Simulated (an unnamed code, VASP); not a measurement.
## MnGe5: VASP beside the unnamed code

```
Mn Ge
1.0
     5.19986    0.00000    0.00000
    -2.59993    4.50321    0.00000
     0.00000    0.00000    5.24718
Mn Ge
1 5
Direct
  0.00000 0.00000 0.00000
  0.33333 0.66667 0.00000
  0.66667 0.33333 0.00000
  0.50000 0.00000 0.50000
  0.50000 0.50000 0.50000
  0.00000 0.50000 0.50000
```

Change from the starting cell: species swapped into the SmCo5 type (P6/mmm, No. 191).

Alike in both runs: functional PBE; k mesh 4 × 4 × 4; occupations gaussian, width 0.2 eV; collinear spin.

The unnamed code relaxed the structure, and its values are those at the end. VASP's run is a single point on that final structure, the one shown.

|  | VASP | unnamed code |
| --- | --- | --- |
| version | VASP 6.6.1 | unnamed code |
| potentials or method | VASP PAW PBE potentials, release 64 (Mn_pv, Ge_d) | scalar-relativistic, plane waves, PAW |
| plane-wave cutoff (eV) | 500 | 420 |
| valence electrons in the cell | 83 | 85 |

```csv
,VASP,unnamed code,unnamed code less VASP
gap on the k mesh at the Fermi level (eV),none,none,-
pressure (GPa),0.0,0.2,+0.15
net moment per atom (μB),0.68,0.68,+0.001
size of the moment on the site where the two differ most (μB),4.02,4.14,+0.120
```

Site moments also hang on the region over which each program counts them. A gap of «none» marks a metal or a gap that the smearing closes. VASP's potentials hold 83 valence electrons a cell and the unnamed code's 85, so a difference there can come from the potentials and not from the codes.

How long it took:

- unnamed code: 117 s of wall time on 1 thread of an Arm Neoverse V2, started by `dft run input.yaml --threads 1 --pin off --max-ram 2560MiB --backend cpu --events-out ev --progress --plain --runs-dir out`.

Each time is that of a single run on a shared host, so it is rough. The unnamed code's time covers its whole relaxation, of 9 steps. The unnamed code was a development build. These times show the scale of the cost.
